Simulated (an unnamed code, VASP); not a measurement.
## Sr3Y: VASP beside the unnamed code

The input INCAR:

```
PREC = Accurate ; ENCUT = 600
EDIFF = 1E-6 ; ISMEAR = 0
SIGMA = 0.1 ; LREAL = False
LASPH = True ; NELM = 60
ALGO = Normal ; ISIF = 3
LWAVE = False ; LCHARG = False
GGA = PE ; IBRION = 2
NSW = 90 ; EDIFFG = -0.04
```

File KPOINTS:

```
Automatic mesh
0
Gamma
  4 4 4
```

The input POSCAR:

```
Sr3Y
1.0
    4.9549724162      0.0000000000      0.0000000000
    0.0000000000      4.9549724162      0.0000000000
    0.0000000000      0.0000000000      4.9549724162
Sr Y
3 1
Direct
    0.0000000000      0.5000000000      0.5000000000
    0.5000000000      0.0000000000      0.5000000000
    0.5000000000      0.5000000000      0.0000000000
    0.0000000000      0.0000000000      0.0000000000
```

Input for the unnamed code:

```yaml
crystal:
  lattice:
    - [4.9549724162, 0.0, 0.0]
    - [0.0, 4.9549724162, 0.0]
    - [0.0, 0.0, 4.9549724162]
  atoms:
    - { symbol: Sr, position: [0.0, 0.5, 0.5] }
    - { symbol: Sr, position: [0.5, 0.0, 0.5] }
    - { symbol: Sr, position: [0.5, 0.5, 0.0] }
    - { symbol: "Y", position: [0.0, 0.0, 0.0] }
basis:
  ecutwfc: 420
kpoints:
  mp_grid: { grid: [4, 4, 4] }
hamiltonian:
  xc: pbe
scf:
  occupations: { method: gaussian, width: 0.1 }
  lower_state_search: "off"
output:
  forces: true
  stress: true
  eigenvalues: true
relax:
  adjacent_minimum: "off"
  f_tol: 0.04
  max_steps: 70
  cell: { stress_tol: 0.4 }
```

Alike in both runs: task relaxation of cell and atoms; functional PBE; k mesh 4 × 4 × 4; occupations gaussian, width 0.1 eV; no spin polarisation.

|  | VASP | unnamed code |
| --- | --- | --- |
| version | VASP 6.6.1 | unnamed code |
| potentials or method | VASP PAW PBE potentials, release 64 (Sr_sv, Y_sv), cutoff 600 eV | scalar-relativistic, plane waves, PAW |
| valence electrons in the cell | 41 | 41 |

```csv
,VASP,unnamed code,unnamed code less VASP
"gap on the k mesh at the Fermi level, each at its own relaxed structure (eV)",none,none,-
relaxed volume (Å³/atom),47.68,47.11,-0.578
relaxed cell length with the largest relative difference (Å),5.756,5.733,-0.0233
```

A gap of «none» marks a metal or a gap that the smearing closes.

Noted on VASP's run: the volume moved by over 15 %.

Run times:

- unnamed code: 21 s of wall time on 1 thread of an Intel Xeon Platinum 8259CL (Skylake/Cascade Lake), started by `dft run input.yaml --threads 1 --pin off --max-ram 2560MiB --backend cpu --events-out ev --progress --plain --runs-dir out`.

Each time is that of a single run on a shared host, so it is rough. The unnamed code's time covers its whole relaxation, of 6 steps. The unnamed code was a development build. These times show the scale of the cost.
